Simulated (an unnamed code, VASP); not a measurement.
# MgO in VASP and in the unnamed code

```
Mg O
1.0
     3.30160    0.00000    0.00000
    -1.65080    2.85927    0.00000
     0.00000    0.00000   28.00000
Mg O
1 1
Direct
  0.33333 0.66667 0.50000
  0.66667 0.33333 0.50000
```

Alike in both runs: functional PBE; k mesh 6 × 6 × 1; occupations gaussian, width 0.1 eV; no spin polarisation.

The unnamed code relaxed the structure, and its values are those at the end. VASP's run is a single point on that final structure, the one shown.

```csv
,VASP,unnamed code
version,VASP 6.6.1,unnamed code
potentials or method,"VASP PAW PBE potentials, release 64 (Mg, O)","scalar-relativistic, plane waves, PAW"
plane-wave cutoff (eV),520,420
valence electrons in the cell,8,16
```

VASP gave:

```
gap on the k mesh at the Fermi level (eV) : 3.37
least direct gap on the mesh (eV)         : 3.70
```

What did the unnamed code give for the same quantities?

gap on the k mesh at the Fermi level (eV): 3.38; least direct gap on the mesh (eV): 3.70.

With one functional, cell and mesh, what is left measures potentials, basis and numerics. VASP's potentials hold 8 valence electrons a cell and the unnamed code's 16, so a difference there can come from the potentials and not from the codes.

Run times:

|  | VASP | unnamed code |
| --- | --- | --- |
| wall time | not given | 12 s |
| run on | 1 core | 4 threads |
| processor | Intel Xeon 8259CL | Arm Neoverse N1 |
| launch command | `mpirun -np 1 vasp_std > vasp.out` | `dft run input.yaml --threads 4 --pin off --max-ram 12288MiB --backend cpu --events-out ev --progress --plain --runs-dir out` |

Each time is that of a single run on a host shared with other jobs, which can slow it. The unnamed code's time covers its whole relaxation, of 8 steps. The unnamed code was a development build.
